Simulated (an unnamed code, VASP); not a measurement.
**One calculation of Au, two programs**

Contents of INCAR:

```
SYSTEM = Au
PREC = Accurate ; ENCUT = 600
EDIFF = 1E-6 ; ISMEAR = 0
SIGMA = 0.1 ; LREAL = .FALSE.
LASPH = .TRUE. ; NELM = 60
ALGO = Fast ; ISIF = 3
LWAVE = .FALSE. ; LCHARG = .FALSE.
GGA = PS ; IBRION = 2
NSW = 100 ; EDIFFG = -0.01
```

Contents of KPOINTS:

```
Automatic mesh
0
G
  24 24 24
  0 0 0
```

POSCAR

```
Au
1.0
   -1.6900922175      1.6900922175      1.4956263116
    1.6900922175     -1.6900922175      1.4956263116
    1.6900922175      1.6900922175     -1.4956263116
Au
1
Direct
    0.5000000000      0.5000000000      0.0000000000
```

Input for the unnamed code:

```yaml
crystal:
  lattice:
    - [-1.6900922175, 1.6900922175, 1.4956263116]
    - [1.6900922175, -1.6900922175, 1.4956263116]
    - [1.6900922175, 1.6900922175, -1.4956263116]
  atoms:
    - { symbol: Au, position: [0.5, 0.5, 0.0] }
basis:
  ecutwfc: 420
kpoints:
  mp_grid: { grid: [24, 24, 24] }
hamiltonian:
  xc: pbesol
scf:
  occupations: { method: gaussian, width: 0.1 }
output:
  forces: true
  stress: true
  eigenvalues: true
relax:
  adjacent_minimum: "off"
  f_tol: 0.01
  max_steps: 80
  cell: { stress_tol: 0.05 }
```

Alike in both runs: task relaxation of cell and atoms; functional PBEsol; k mesh 24 × 24 × 24; occupations gaussian, width 0.1 eV; no spin polarisation.

|  | VASP | unnamed code |
| --- | --- | --- |
| version | VASP 6.6.1 | unnamed code |
| potentials or method | VASP PAW PBE potentials, release 64 (Au) | scalar-relativistic, plane waves, PAW |
| plane-wave cutoff (eV) | 600 | 420 |
| valence electrons in the cell | 11 | 19 |

|  | VASP | unnamed code | unnamed code less VASP |
| --- | --- | --- | --- |
| gap on the k mesh at the Fermi level, each at its own relaxed structure (eV) | none | none | - |
| relaxed volume (Å³/atom) | 17.09 | 17.11 | +0.018 |
| relaxed length of the cell vector where the two differ most in proportion (Å) | 2.826 | 2.828 | +0.0013 |

VASP's potentials were made for PBE, not for PBEsol. A gap of «none» marks a metal or a gap that the smearing closes. VASP's potentials hold 11 valence electrons a cell and the unnamed code's 19, so a difference there can come from the potentials and not from the codes.

Spin-orbit coupling is off throughout.
